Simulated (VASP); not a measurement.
A run of VASP 6.6.1:

File INCAR:

```
PREC = Accurate
ENCUT = 1300
EDIFF = 1E-6
ISMEAR = 0
SIGMA = 0.05
LREAL = F
LASPH = T
NELM = 120
ALGO = Normal
ISIF = 2
LWAVE = F
LCHARG = F
GGA = CA
NBANDS = 26
GGA_COMPAT = F
```

The input KPOINTS:

```
Automatic mesh
0
Gamma
  12 12 4
```

POSCAR

```
C
1.0
    2.4896249417      0.0000000000      0.0000000000
   -1.2448124708      2.1560784454      0.0000000000
    0.0000000000      0.0000000000      8.2142660865
C
8
Direct
    0.0000000000      0.0000000000      0.0856321665
    0.0000000000      0.0000000000      0.5856321665
    0.0000000000      0.0000000000      0.4143678335
    0.0000000000      0.0000000000      0.9143678335
    0.3333333333      0.6666666667      0.1612235000
    0.6666666667      0.3333333333      0.6612235000
    0.3333333333      0.6666666667      0.3387765000
    0.6666666667      0.3333333333      0.8387765000
```

Potentials or basis: VASP PAW LDA potentials, release 64 (C_h).

Command:

```bash
$ cat potpaw_LDA.64/C_h/POTCAR > POTCAR
$ mpirun -np 1 vasp_std > vasp.out
```

Hardware: 1 thread of Intel(R) Xeon(R) Platinum 8488C (Sapphire Rapids), on a shared host.

Task: Estimate the wall time of this run.

Result: It took 2.4 min on 1 thread of Intel(R) Xeon(R) Platinum 8488C (Sapphire Rapids) (shared host), peak memory 0.33 GiB. Counts: scf iterations 12, k points 57.
